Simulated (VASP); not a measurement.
Here is a VASP 6.6.1 calculation.

File INCAR:

```
SYSTEM = HfN
ALGO = Normal ; EDIFF = 1E-6
EDIFFG = -0.005 ; ENCUT = 600
GGA = PE ; IBRION = 2
ISIF = 3 ; ISMEAR = -1
LASPH = .TRUE. ; LCHARG = .FALSE.
LREAL = .FALSE. ; LWAVE = .FALSE.
NELM = 100 ; NSW = 60
PREC = Accurate ; PSTRESS = 0.059
SIGMA = 0.05
```

Contents of KPOINTS:

```
k-points
0
G
  14 14 14
  0 0 0
```

The input POSCAR:

```
HfN
1.0
    0.0000000000      2.4163852230      2.4163852230
    2.4163852230      0.0000000000      2.4163852230
    2.4163852230      2.4163852230      0.0000000000
Hf N
1 1
Direct
    0.0000000000      0.0000000000      0.0000000000
    0.2500000000      0.2500000000      0.2500000000
```

Potentials or basis: VASP PAW PBE potentials, release 64 (Hf_pv, N).

Run with:

```bash
$ cat potpaw_PBE.64/Hf_pv/POTCAR potpaw_PBE.64/N/POTCAR > POTCAR
$ mpirun -np 1 vasp_std > vasp.out
```

(1) Estimate the relaxed volume.

(2) Estimate the band gap on the k mesh.

## Answers

(1) 14.76 Å³/atom.

(2) zero (an odd number of electrons rules out a gap without spin polarisation).

Caveat: the cell is relaxed towards a set pressure, so the run minimises the enthalpy, not the energy; spin-orbit coupling is left out, which moves the levels of the heavy elements; an odd number of electrons without spin polarisation forces a metal; a magnetic or distorted state may lie lower.

The PBE cell relaxation behind this (2 atoms in its input) needed 44 s (wall time) on one MPI rank of Intel Xeon 6975P-C (Granite Rapids). The host was shared, so the time is rough.
